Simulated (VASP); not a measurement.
# FeO (Wuestite) (R-3m) in VASP: further runs, part 2 of 2

VASP 6.6.1.

## (3) Single point, PBEsol

INCAR

```
SYSTEM = FeO
ALGO = Normal
EDIFF = 1E-7
ENCUT = 520
GGA = PS
ISIF = 2
ISMEAR = -1
LASPH = .True.
LCHARG = .False.
LREAL = .False.
LWAVE = .False.
NBANDS = 14
NELM = 100
PREC = Accurate
SIGMA = 0.05
```

KPOINTS

```
k-points
0
Gamma
  11 11 11
  0 0 0
```

POSCAR

```
FeO
1.0
    1.5188209023      0.8768916568      2.5195772846
   -1.5188209023      0.8768916568      2.5195772846
    0.0000000000     -1.7537833136      2.5195772846
Fe O
1 1
Direct
    0.0000000000      0.0000000000      0.0000000000
    0.5000000000      0.5000000000      0.5000000000
```

Potentials or basis: VASP PAW PBE potentials, release 64 (Fe, O).

Command:

```sh
cat potpaw_PBE.64/Fe/POTCAR potpaw_PBE.64/O/POTCAR > POTCAR
mpirun -np 1 vasp_std > vasp.out
```

OUTCAR:

```text
SYSTEM = FeO
   EDIFF = 1E-7
   ENCUT = 520
   GGA = PS
   ISIF = 2
   ISMEAR = -1
   LASPH = .True.
   LREAL = .False.
   NELM = 100
   PREC = Accurate

 ion  position               nearest neighbor table
   1  0.000  0.000  0.000-   2 2.16   2 2.16   2 2.16   2 2.16   2 2.16   2 2.16
   2  0.500  0.500  0.500-   1 2.16   1 2.16   1 2.16   1 2.16   1 2.16   1 2.16

  LATTYP: Found a trigonal (rhomboedric) cell.
 ALAT       =     3.0698575869
 COS(alpha) =     0.5104391626

  Lattice vectors:

 A1 = (   1.5188209023,   0.8768916568,   2.5195772846)
 A2 = (  -1.5188209023,   0.8768916568,   2.5195772846)
 A3 = (   0.0000000000,  -1.7537833136,   2.5195772846)

Analysis of symmetry for initial positions (statically):
=====================================================================
 Subroutine PRICEL returns:
 Original cell was already a primitive cell.

 Routine SETGRP: Setting up the symmetry group for a
 trigonal (rhombohedral) supercell.

 Subroutine GETGRP returns: Found 12 space group operations
 (whereof 12 operations were pure point group operations)
 out of a pool of 12 trial point group operations.

The static configuration has the point symmetry D_3d.

[... 166 lines left out ...]
 k-point     1 :       0.0000    0.0000    0.0000
  band No.  band energies     occupation
      1     -15.0428      2.00000
      2       1.6346      2.00000
      3       1.7281      2.00000
      4       1.7281      2.00000
      5       3.9835      2.00000
      6       4.0650      2.00000
      7       4.0650      2.00000
      8       4.4070      2.00000
      9       4.4070      2.00000
     10       6.1858      0.00000
     11      21.3078      0.00000
     12      23.0749      0.00000
     13      23.4706      0.00000
     14      23.4706      0.00000
[... 377 lines left out ...]
      1     -14.3683      2.00000
      2      -1.2530      2.00000
      3       0.1368      2.00000
      4       0.4164      2.00000
      5       4.4496      2.00000
      6       4.6842      1.99999
      7       4.8480      1.99977
      8       5.1802      1.83464
      9       6.5628      0.00000
     10       9.6957      0.00000
     11      16.8261      0.00000
     12      18.0880      0.00000
     13      21.2060      0.00000
     14      24.3498      0.00000

 [... further k-points ...]
[... 5 lines left out ...]
  --------------------------------------------------------------------------------------
  -------------------------------------------------------------------------------------
  Total       -4.2931464     -4.2931464     -4.2041747      0.0000000     -0.0000000      0.0000000
  in kB     -341.6290856   -341.6290856   -334.5491230      0.0000000     -0.0000000      0.0000000
  external PRESSURE =    -339.2690980 kB  Pullay stress =       0.0000000 kB

 VOLUME and BASIS-vectors are now :
 -----------------------------------------------------------------------------
  energy-cutoff  :      520.00
  volume of cell :       20.13
      direct lattice vectors                 reciprocal lattice vectors
     1.518820902  0.876891657  2.519577285     0.329202738  0.190065290  0.132297324
    -1.518820902  0.876891657  2.519577285    -0.329202738  0.190065290  0.132297324
     0.000000000 -1.753783314  2.519577285     0.000000000 -0.380130579  0.132297324

 POSITION                                       TOTAL-FORCE (eV/Angst)
 -----------------------------------------------------------------------------------
      0.00000      0.00000      0.00000         0.000000     -0.000000      0.000000
      0.00000      0.00000      3.77937        -0.000000      0.000000     -0.000000
 -----------------------------------------------------------------------------------
    total drift:                               -0.000000      0.000000     -0.000000

  FREE ENERGIE OF THE ION-ELECTRON SYSTEM (eV)
  ---------------------------------------------------
  free  energy   TOTEN  =       -14.4096762677 eV

  energy  without entropy=      -14.3404313962  energy(sigma->0) =      -14.37505383
```

OSZICAR:

```text
N       E                     dE             d eps       ncg     rms          rms(c)
DAV:   1     0.682493442310E+02    0.68249E+02   -0.72045E+03  4350   0.118E+03
DAV:   2    -0.121777766122E+02   -0.80427E+02   -0.70303E+02  4442   0.234E+02
DAV:   3    -0.168127202359E+02   -0.46349E+01   -0.44399E+01  4580   0.619E+01
DAV:   4    -0.168559731008E+02   -0.43253E-01   -0.43205E-01  4532   0.591E+00
DAV:   5    -0.168564295533E+02   -0.45645E-03   -0.45645E-03  4724   0.650E-01    0.130E+01
DAV:   6    -0.170512313269E+02   -0.19480E+00   -0.25827E+01  4212   0.723E+01    0.188E+01
DAV:   7    -0.145246684811E+02    0.25266E+01   -0.19129E+01  4510   0.636E+01    0.467E+00
DAV:   8    -0.144149399672E+02    0.10973E+00   -0.78444E-01  5156   0.126E+01    0.136E+00
DAV:   9    -0.144118321458E+02    0.31078E-02   -0.31365E-02  5164   0.236E+00    0.419E-01
DAV:  10    -0.144096313911E+02    0.22008E-02   -0.55053E-03  5108   0.119E+00    0.909E-02
DAV:  11    -0.144098281859E+02   -0.19679E-03   -0.13749E-03  5952   0.520E-01    0.114E-01
DAV:  12    -0.144097407584E+02    0.87428E-04   -0.70935E-05  6148   0.111E-01    0.707E-02
DAV:  13    -0.144096768415E+02    0.63917E-04   -0.15586E-04  5518   0.196E-01    0.879E-03
DAV:  14    -0.144096762122E+02    0.62933E-06   -0.74561E-06  5602   0.342E-02    0.186E-03
DAV:  15    -0.144096762677E+02   -0.55505E-07   -0.10394E-07  2978   0.297E-03
   1 F= -.14409676E+02 E0= -.14375054E+02  d E =-.692449E-01
```

stdout:

```text
POSCAR found type information on POSCAR FeO
 POSCAR found :  2 types and       2 ions
 scaLAPACK will be used
 -----------------------------------------------------------------------------
|                                                                             |
|                                                                             |
|     You enforced a specific xc type in the INCAR file but a different       |
|     I HOPE YOU KNOW WHAT YOU ARE DOING!                                     |
|                                                                             |
 -----------------------------------------------------------------------------

 LDA part: xc-table for (Slater+PW92), standard interpolation
 POSCAR, INCAR and KPOINTS ok, starting setup
 FFT: planning ... GRIDC
 FFT: planning ... GRID_SOFT
 FFT: planning ... GRID
 WAVECAR not read
 entering main loop
```

It took 20 s on 1 thread of Intel Xeon Platinum 8559C (Emerald Rapids), shared host; peak memory 0.17 GiB.

What came out:

| Quantity | Value |
| --- | --- |
| Free energy | -14.4097 eV |
| Pressure | -33.9 GPa |
| Band gap on the k mesh | zero (band 7 reaches 5.35 eV, above the bottom of band 8 at 4.41 eV) |

Caveat: the PAW data sets were made with another functional, which shifts forces and pressure a little; the run has no spin polarisation; semilocal functionals often make such compounds metallic where correlation or magnetic order opens a gap, which also shifts bond lengths. With open d or f shells a metallic result of PBEsol can be an artefact of self-interaction; +U or a hybrid may open a gap.
